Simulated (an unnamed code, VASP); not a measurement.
## Be3CdSe4: VASP beside the unnamed code

```
Be Cd Se
1.0
    -0.00075    0.00099   -6.27913
     0.00039   -6.59389    0.00103
    -7.70052    0.00018   -0.00005
Be Cd Se
6 2 8
Direct
  0.50368 0.81719 0.00007
  0.50332 0.33902 0.75028
  0.50346 0.33887 0.24920
  0.00348 0.18274 0.50008
  0.00338 0.66113 0.25039
  0.00338 0.66108 0.74960
  0.49531 0.83833 0.50015
  0.99547 0.16163 0.00022
  0.14389 0.78699 0.00005
  0.14387 0.35035 0.72455
  0.14405 0.35043 0.27562
  0.57752 0.15557 0.99986
  0.64371 0.21295 0.49978
  0.64405 0.64973 0.22461
  0.64403 0.64960 0.77556
  0.07739 0.84438 0.49998
```

Change from the starting cell: cell x1, atoms moved at random (sigma 0.05 Å) and cell strained at random (1.5 %), then relaxed without symmetry.

Alike in both runs: functional PBE; k mesh 2 × 2 × 2; occupations gaussian, width 0.1 eV; no spin polarisation.

The unnamed code relaxed the structure, and its values are those at the end. VASP's run is a single point on that final structure, the one shown.

|  | VASP | unnamed code |
| --- | --- | --- |
| version | VASP 6.6.1 | unnamed code |
| potentials or method | VASP PAW PBE potentials, release 64 (Be, Cd, Se) | scalar-relativistic, plane waves, PAW |
| plane-wave cutoff (eV) | 520 | 420 |
| valence electrons in the cell | 84 | 180 |

```csv
,VASP,unnamed code,unnamed code less VASP
gap on the k mesh at the Fermi level (eV),2.53,2.52,-0.002
least direct gap on the mesh (eV),2.53,2.52,-0.002
pressure (GPa),0.2,0.0,-0.22
rms of the force components (eV/Å),0.009,0.004,-0.0050
```

The functional is the same, so the differences come from potentials, cutoffs and numerics. VASP's potentials hold 84 valence electrons a cell and the unnamed code's 180, so a difference there can come from the potentials and not from the codes.

The k mesh is coarse, so the values compare programs but aren't converged.

Run times:

- unnamed code: 50 s of wall time on 1 thread of an Intel Xeon 6975P-C (Granite Rapids), started by `dft run input.yaml --threads 1 --pin off --max-ram 2560MiB --backend cpu --events-out ev --progress --plain --runs-dir out`.

Each run was timed once on a shared host, so it is rough. The unnamed code's time covers its whole relaxation, of 5 steps. The unnamed code was a development build.
